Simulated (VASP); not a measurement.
# ZnS (I-4m2) in VASP: single point with HSE06

Aim: the single point of ZnS with HSE06.

All numbers are computed with VASP 6.6.1; they aren't measurements. Logs are shortened: lines on timing, memory, paths and dates and some standing lists are left out, and cuts for length are marked.

**1. The cell of the first run**

It takes space group I-4m2 (No. 119, tetragonal). The conventional cell has a = 3.803 Å, b = 3.803 Å, c = 5.331 Å, α = 90.00°, β = 90.00°, γ = 90.00°. Zn (site symmetry -4m2) has 4 S at 2.32 Å within 3.1 Å. Within 3.1 Å of S (site symmetry -4m2) lie 4 Zn at 2.32 Å.

**2. Single point, HSE06**

Contents of POSCAR:

```
ZnS
1.0
    0.0000000000      2.6891196272      2.6653014361
    2.6891196272      0.0000000000      2.6653014361
    2.6891196272      2.6891196272      0.0000000000
Zn S
1 1
Direct
    0.0000000000      0.0000000000      0.0000000000
    0.2500000000      0.2500000000      0.2500000000
```

Contents of INCAR.step1:

```
  PREC = Accurate
  ENCUT = 400
  EDIFF = 1E-5
  ISMEAR = 0
  SIGMA = 0.01
  LREAL = F
  LASPH = T
  NELM = 120
  ALGO = Normal
  ISIF = 2
  LWAVE = T
  LCHARG = F
  GGA = PE
  NBANDS = 16
  GGA_COMPAT = F
```

Contents of INCAR.step2:

```
  PREC = Accurate
  ENCUT = 400
  EDIFF = 1E-6
  ISMEAR = 0
  SIGMA = 0.01
  LREAL = F
  LASPH = T
  NELM = 120
  ALGO = Normal
  ISIF = 2
  LWAVE = F
  LCHARG = F
  GGA = PE
  LHFCALC = T
  HFSCREEN = 0.2079
  PRECFOCK = Normal
  ISTART = 1
  NBANDS = 16
  GGA_COMPAT = F
```

Contents of KPOINTS:

```
regular mesh
0
Gamma
  4 4 4
```

Potentials or basis: VASP PAW PBE potentials, release 64 (Zn, S).

Started as:

```sh
$ cat potpaw_PBE.64/Zn/POTCAR potpaw_PBE.64/S/POTCAR > POTCAR
$ cp INCAR.step1 INCAR
$ mpirun -np 1 vasp_std > vasp.out
$ cp INCAR.step2 INCAR
$ mpirun -np 1 vasp_std > vasp.out
```

OUTCAR:

```text
PREC = Accurate
   ENCUT = 400
   EDIFF = 1E-6
   ISMEAR = 0
   LREAL = F
   LASPH = T
   NELM = 120
   ISIF = 2
   GGA = PE
   LHFCALC = T
   HFSCREEN = 0.2079
   PRECFOCK = Normal
   ISTART = 1

 ion  position               nearest neighbor table
   1  0.000  0.000  0.000-   2 2.32   2 2.32   2 2.32   2 2.32
   2  0.250  0.250  0.250-   1 2.32   1 2.32   1 2.32   1 2.32

  LATTYP: Found a body centered tetragonal cell.
 ALAT       =     3.8029894476
 C/A-ratio  =     1.4016875265

  Lattice vectors:

 A1 = (   0.0000000000,  -2.6891196272,  -2.6653014361)
 A2 = (   0.0000000000,   2.6891196272,  -2.6653014361)
 A3 = (   2.6891196272,   0.0000000000,   2.6653014361)

Analysis of symmetry for initial positions (statically):
=====================================================================
 Subroutine PRICEL returns:
 Original cell was already a primitive cell.

 Routine SETGRP: Setting up the symmetry group for a
 body centered tetragonal supercell.

 Subroutine GETGRP returns: Found  8 space group operations
 (whereof  8 operations were pure point group operations)
 out of a pool of 16 trial point group operations.

The static configuration has the point symmetry D_2d.

Analysis of symmetry for dynamics (positions and initial velocities):
=====================================================================
 Subroutine PRICEL returns:
 Original cell was already a primitive cell.

 Routine SETGRP: Setting up the symmetry group for a
 body centered tetragonal supercell.

 Subroutine GETGRP returns: Found  8 space group operations
 (whereof  8 operations were pure point group operations)
 out of a pool of 16 trial point group operations.

The dynamic configuration has the point symmetry D_2d.

 Subroutine INISYM returns: Found  8 space group operations
 (whereof  8 operations are pure point group operations),
 and found     1 'primitive' translations

----------------------------------------------------------------------------------------

                                     Primitive cell

  volume of cell :      38.5475

  direct lattice vectors                    reciprocal lattice vectors
     0.000000000  2.689119627  2.665301436    -0.185934458  0.185934458  0.187596042
     2.689119627  0.000000000  2.665301436     0.185934458 -0.185934458  0.187596042
     2.689119627  2.689119627  0.000000000     0.185934458  0.185934458 -0.187596042

  length of vectors
     3.786184902  3.786184902  3.802989448     0.323010093  0.323010093  0.323010093

  position of ions in fractional coordinates (direct lattice)
     0.000000000  0.000000000  0.000000000
     0.250000000  0.250000000  0.250000000

  ion indices of the primitive-cell ions
   primitive index   ion index
                 1           1
                 2           2

----------------------------------------------------------------------------------------

 KPOINTS: regular mesh

Automatic generation of k-mesh.
 Grid dimensions read from file:
 generate k-points for:    4    4    4

 Generating k-lattice:

  Cartesian coordinates                     Fractional coordinates (reciprocal lattice)
    -0.046483614  0.046483614  0.046899010     0.250000000  0.000000000  0.000000000
     0.046483614 -0.046483614  0.046899010     0.000000000  0.250000000  0.000000000
     0.046483614  0.046483614 -0.046899010     0.000000000  0.000000000  0.250000000

  Length of vectors
     0.080752523  0.080752523  0.080752523

  Shift w.r.t. Gamma in fractional coordinates (k-lattice)
     0.000000000  0.000000000  0.000000000

 Subroutine IBZKPT returns following result:
 ===========================================

 Found     13 irreducible k-points:

 Following reciprocal coordinates:
            Coordinates               Weight
  0.000000  0.000000  0.000000      1.000000
  0.250000  0.000000  0.000000      8.000000
  0.500000  0.000000  0.000000      4.000000
  0.250000  0.250000  0.000000      2.000000
  0.500000  0.250000  0.000000      8.000000
 -0.250000  0.250000  0.000000      4.000000
  0.500000  0.500000  0.000000      1.000000
  0.250000  0.000000  0.250000      4.000000
  0.500000  0.000000  0.250000     16.000000
 -0.250000  0.000000  0.250000      8.000000
 -0.250000  0.500000  0.250000      4.000000
  0.500000  0.000000  0.500000      2.000000
 -0.250000  0.250000  0.500000      2.000000
   k-points           NKPTS =     13   k-points in BZ     NKDIM =     64   number of bands    NBANDS=     16
   number of dos      NEDOS =    301   number of ions     NIONS =      2
   total plane-waves  NPLWV =  21952
   dimension x,y,z NGX =    28 NGY =   28 NGZ =   28
   dimension x,y,z NGXF=    56 NGYF=   56 NGZF=   56
   ions per type =               1   1
   NGX,Y,Z   is equivalent  to a cutoff of  12.29, 12.29, 12.24 a.u.
   NGXF,Y,Z  is equivalent  to a cutoff of  24.59, 24.59, 24.48 a.u.
 SYSTEM =  unknown system
   PREC   = accura    normal or accurate (medium, high low for compatibility)
   ISTART =      1    job   : 0-new  1-cont  2-samecut
   ICHARG =      0    charge: 1-file 2-atom 10-const
   ISPIN  =      1    spin polarized calculation?
   LNONCOLLINEAR =      F non collinear calculations
   LSORBIT =      F    spin-orbit coupling
   LASPH  =      T    aspherical Exc in radial PAW
   ENCUT  =  400.0 eV  29.40 Ry    5.42 a.u.   6.17  6.17  6.20*2*pi/ulx,y,z
   NELM   =    120;   NELMIN=  2; NELMDL=  0     # of ELM steps
   EDIFF  = 0.1E-05   stopping-criterion for ELM
   LREAL  =      F    real-space projection
   EDIFFG = 0.1E-04   stopping-criterion for IOM
   NSW    =      0    number of steps for IOM
   IBRION =     -1    ionic relax: 0-MD 1-quasi-New 2-CG
   NFREE  =      0    steps in history (QN), initial steepest desc. (CG)
   ISIF   =      2    stress and relaxation
   ISYM   =      3    0-nonsym 1-usesym 2-fastsym
   POTIM  = 0.5000    time-step for ionic-motion
   TEBEG  =    0.0;   TEEND  =   0.0 temperature during run
   PSTRESS=    0.0 pullay stress
   NELECT =      18.0000    total number of electrons
   NUPDOWN=      -1.0000    fix difference up-down
   EMIN   =  10.00;   EMAX   =-10.00  energy-range for DOS
   EFERMI =   0.00;   METHOD = LEGACY
   ISMEAR =     0;   SIGMA  =   0.01  broadening in eV -4-tet -1-fermi 0-gaus
   EFERMI_NEDOS =   21; number of points for ismear=-14 and -15
   IALGO  =     38    algorithm
   IMIX   =      1    mixing-type and parameters
     AMIX     =   0.40;   BMIX     =  1.00
     AMIX_MAG =   1.60;   BMIX_MAG =  1.00
  volume/ion in A,a.u.               =      19.27       130.07
  Fermi-wavevector in a.u.,A,eV,Ry     =   1.270087  2.400116 21.947844  1.613121
  Thomas-Fermi vector in A             =   2.403093
   LORBIT       =      0    0 simple, 1 ext, 2 COOP (PROOUT), +10 PAW based schemes
   GGA     = PE    functional components
   LHFCALC =     T    Hartree Fock is set to
   PRECFOCK=normal    Normal, Fast or Accurate (Low or Medium for compatibility)
   ENCUT4O =  -1.0   cutoff for four orbital integrals eV
   NKREDX  =     1    reduce k-point grid by
   NKREDY  =     1    reduce k-point grid by
   NKREDZ  =     1    reduce k-point grid by
   AEXX    =    0.2500 exact exchange contribution
   HFSCREEN=    0.2079 screening length (either q_TF or 0.3 A-1)
   HFSCREENC=   0.2079 screening length for correlation (either q_TF or 0.3 A-1)
   ENCUTFOCK=  -1.0 apply spherical cutoff to Coloumb kernel
   IVDW    =     0    specifies the selected vdW correction
   LEPSILON=     F    determine dielectric tensor
   LRPA    =     F    only Hartree local field effects (RPA)
 non-spin polarized calculation
 Gauss-broadening in eV      SIGMA  =   0.01
  energy-cutoff  :      400.00
  volume of cell :       38.55
 maximum number of plane-waves:       725
 NGX is ok and might be reduce to    28

 number of electron      18.0000015 magnetization

 Free energy of the ion-electron system (eV)
  ---------------------------------------------------
  ext. energy  EPLUGINS =         0.00000000
  ---------------------------------------------------
  free energy    TOTEN  =        -8.32043328 eV

  energy without entropy =       -8.32043328  energy(sigma->0) =       -8.32043328

 E-fermi :   1.6951     XC(G=0):  -8.0510

 val. band max:        1.6302828314   @ k =   0.0000   0.0000   0.0000
 cond. band min:       5.0621120885   @ k =   0.0000   0.0000   0.0000
 fundamental gap:      3.4318292571
 Fermi energy:         1.6950682903

 k-point     1 :       0.0000    0.0000    0.0000
  band No.  band energies     occupation
      1     -12.8740      2.00000
      2      -6.3289      2.00000
      3      -6.3289      2.00000
      4      -6.3243      2.00000
      5      -5.8577      2.00000
      6      -5.8556      2.00000
[... 8 lines left out ...]
     15      14.9128      0.00000
     16      15.1424      0.00000

 k-point     2 :       0.2500    0.0000    0.0000
  band No.  band energies     occupation
      1     -12.4011      2.00000
      2      -6.2629      2.00000
      3      -6.2589      2.00000
      4      -6.2112      2.00000
      5      -5.8556      2.00000
      6      -5.8554      2.00000
[... 8 lines left out ...]
     15      13.9815      0.00000
     16      15.2167      0.00000

 k-point     3 :       0.5000    0.0000    0.0000
  band No.  band energies     occupation
      1     -11.8391      2.00000
      2      -6.2167      2.00000
      3      -6.2107      2.00000
      4      -5.8318      2.00000
      5      -5.8281      2.00000
      6      -5.6094      2.00000
[... 8 lines left out ...]
     15      16.6465      0.00000
     16      16.7242      0.00000
[... 153 lines left out ...]
 k-point    12 :       0.5000    0.0000    0.5000
  band No.  band energies     occupation
      1     -11.5008      2.00000
      2      -6.2226      2.00000
      3      -6.0051      2.00000
      4      -5.9954      2.00000
      5      -5.7852      2.00000
      6      -5.5747      2.00000
[... 8 lines left out ...]
     15      16.9729      0.00000
     16      17.8043      0.00000

 k-point    13 :      -0.2500    0.2500    0.5000
  band No.  band energies     occupation
      1     -11.4956      2.00000
      2      -6.1574      2.00000
      3      -6.0684      2.00000
      4      -5.9029      2.00000
      5      -5.8739      2.00000
      6      -5.3898      2.00000
[... 8 lines left out ...]
     15      17.2412      0.00000
     16      18.1283      0.00000

------------------------ aborting loop because EDIFF is reached ----------------------------------------

  FORCE on cell =-STRESS in cart. coord.  units (eV):
  Direction    XX          YY          ZZ          XY          YZ          ZX
  --------------------------------------------------------------------------------------
  -------------------------------------------------------------------------------------
  Total        0.6515204      0.6515204      0.7383005      0.0000000      0.0000000      0.0000000
  in kB       27.0795851     27.0795851     30.6864871      0.0000000      0.0000000      0.0000000
  external PRESSURE =      28.2818858 kB  Pullay stress =       0.0000000 kB

 VOLUME and BASIS-vectors are now :
 -----------------------------------------------------------------------------
  energy-cutoff  :      400.00
  volume of cell :       38.55
      direct lattice vectors                 reciprocal lattice vectors
     0.000000000  2.689119627  2.665301436    -0.185934458  0.185934458  0.187596042
     2.689119627  0.000000000  2.665301436     0.185934458 -0.185934458  0.187596042
     2.689119627  2.689119627  0.000000000     0.185934458  0.185934458 -0.187596042

 POSITION                                       TOTAL-FORCE (eV/Angst)
 -----------------------------------------------------------------------------------
      0.00000      0.00000      0.00000        -0.000000      0.000000     -0.000000
      1.34456      1.34456      1.33265         0.000000     -0.000000      0.000000
 -----------------------------------------------------------------------------------
    total drift:                                0.000009      0.000064     -0.000032

  FREE ENERGIE OF THE ION-ELECTRON SYSTEM (eV)
  ---------------------------------------------------
  free  energy   TOTEN  =        -8.3204332807 eV

  energy  without entropy=       -8.3204332807  energy(sigma->0) =       -8.32043328
```

It took 7 min on 1 thread of Intel Xeon 8481C, shared host; peak memory 0.26 GiB.

What came out:

- Free energy: -8.3204 eV
- Pressure: 2.8 GPa
- Band gap on the k mesh: 3.43 eV

Levels at points of the mesh, in eV from the valence-band top:
```tsv
k point	band 5	band 6	band 7	band 8	band 9	band 10	band 11	band 12	band 13	band 14
(0.00, 0.00, 0.00)	-7.49	-7.49	-0.03	-0.03	0.00	3.43	7.64	7.64	7.65	13.13
(0.50, 0.00, 0.00)	-7.46	-7.24	-5.78	-1.00	-0.94	4.58	8.10	8.19	10.29	13.73
(0.50, 0.50, 0.00)	-7.41	-7.19	-5.08	-2.49	-2.49	4.27	5.17	12.80	13.84	13.84
(0.50, 0.00, 0.50)	-7.42	-7.21	-5.14	-2.45	-2.43	4.32	5.26	12.69	13.81	13.90
```

Caveat: the k points lie up to 0.51 Å⁻¹ apart; the PAW data sets were made with another functional, which shifts forces and pressure a little.
